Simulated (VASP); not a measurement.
A run of VASP 6.6.1:

INCAR

```
SYSTEM = GaAs
PREC = Accurate ; ENCUT = 500
EDIFF = 1E-6 ; ISMEAR = -1
SIGMA = 0.1 ; LREAL = .False.
LASPH = .True. ; NELM = 120
ALGO = Normal ; ISIF = 2
LWAVE = .False. ; LCHARG = .False.
GGA = PE ; NBANDS = 16
GGA_COMPAT = .False.
```

KPOINTS

```
regular mesh
0
Gamma
  6 6 6
  0 0 0
```

Contents of POSCAR:

```
GaAs
1.0
    0.0000000000      2.8376050000      2.8376050000
    2.8376050000      0.0000000000      2.8376050000
    2.8376050000      2.8376050000      0.0000000000
Ga As
1 1
Direct
    0.0000000000      0.0000000000      0.0000000000
    0.2500000000      0.2500000000      0.2500000000
```

Potentials or basis: VASP PAW PBE potentials, release 64 (Ga_d, As).

Run with:

```bash
$ cat potpaw_PBE.64/Ga_d/POTCAR potpaw_PBE.64/As/POTCAR > POTCAR
$ mpirun -np 1 vasp_std > vasp.out
```

Hardware: 1 thread of Intel Xeon 8481C, with other jobs on the host.

Estimate the wall time of this run.

It took 13 s on 1 thread of Intel Xeon 8481C (shared host), peak memory 0.17 GiB. Counts: scf iterations 12, k points 16.
